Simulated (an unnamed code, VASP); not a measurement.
# Sc3As: VASP beside the unnamed code

File INCAR:

```
ALGO = Fast
EDIFF = 1E-6
ENCUT = 520
GGA = PE
ISIF = 2
ISMEAR = 0
LASPH = T
LCHARG = F
LREAL = F
LWAVE = F
NBANDS = 27
NELM = 100
PREC = Accurate
SIGMA = 0.1
```

File KPOINTS:

```
k-points
0
Gamma
  4 4 4
```

File POSCAR:

```
Sc3As
1.0
   -2.7215713800      2.7215713800      2.7215713800
    2.7215713800     -2.7215713800      2.7215713800
    2.7215713800      2.7215713800     -2.7215713800
Sc As
3 1
Direct
    0.0000000000      0.5000000000      0.5000000000
    0.5000000000      0.0000000000      0.5000000000
    0.5000000000      0.5000000000      0.0000000000
    0.0000000000      0.0000000000      0.0000000000
```

Input for the unnamed code:

```yaml
crystal:
  lattice:
    - [-2.72157138, 2.72157138, 2.72157138]
    - [2.72157138, -2.72157138, 2.72157138]
    - [2.72157138, 2.72157138, -2.72157138]
  atoms:
    - { symbol: Sc, position: [0.0, 0.5, 0.5] }
    - { symbol: Sc, position: [0.5, 0.0, 0.5] }
    - { symbol: Sc, position: [0.5, 0.5, 0.0] }
    - { symbol: As, position: [0.0, 0.0, 0.0] }
basis:
  ecutwfc: 420
kpoints:
  mp_grid: { grid: [4, 4, 4] }
hamiltonian:
  xc: pbe
scf:
  occupations: { method: gaussian, width: 0.1 }
  lower_state_search: "off"
output:
  forces: true
  stress: true
  eigenvalues: true
```

Change from the starting cell: species swapped into the Sb3Au type (Im-3m, No. 229).

Alike in both runs: task single point; functional PBE; k mesh 4 × 4 × 4; occupations gaussian, width 0.1 eV; no spin polarisation.

```csv
,VASP,unnamed code
version,VASP 6.6.1,unnamed code
potentials or method,"VASP PAW PBE potentials, release 64 (Sc_sv, As)","scalar-relativistic, plane waves, PAW"
plane-wave cutoff (eV),520,420
valence electrons in the cell,38,48
```

|  | VASP | unnamed code | unnamed code less VASP |
| --- | --- | --- | --- |
| gap on the k mesh at the Fermi level (eV) | none | none | - |
| pressure (GPa) | 10.3 | 10.0 | -0.22 |

A gap of «none» marks a metal or a gap that the smearing closes. The functional is the same, so the differences come from potentials, cutoffs and numerics. VASP's potentials hold 38 valence electrons a cell and the unnamed code's 48, so a difference there can come from the potentials and not from the codes.

The k mesh is coarse, so the values compare programs but aren't converged.

Run times:

- unnamed code: 1.2 s of wall time on 1 thread of an Intel Xeon 6975P-C (Granite Rapids), started by `dft run input.yaml --threads 1 --pin off --max-ram 2560MiB --backend cpu --events-out ev --progress --plain --runs-dir out`.

Each run was timed once on a host shared with other jobs, which can slow it. A time includes anything else that the run computed. The unnamed code was a development build.
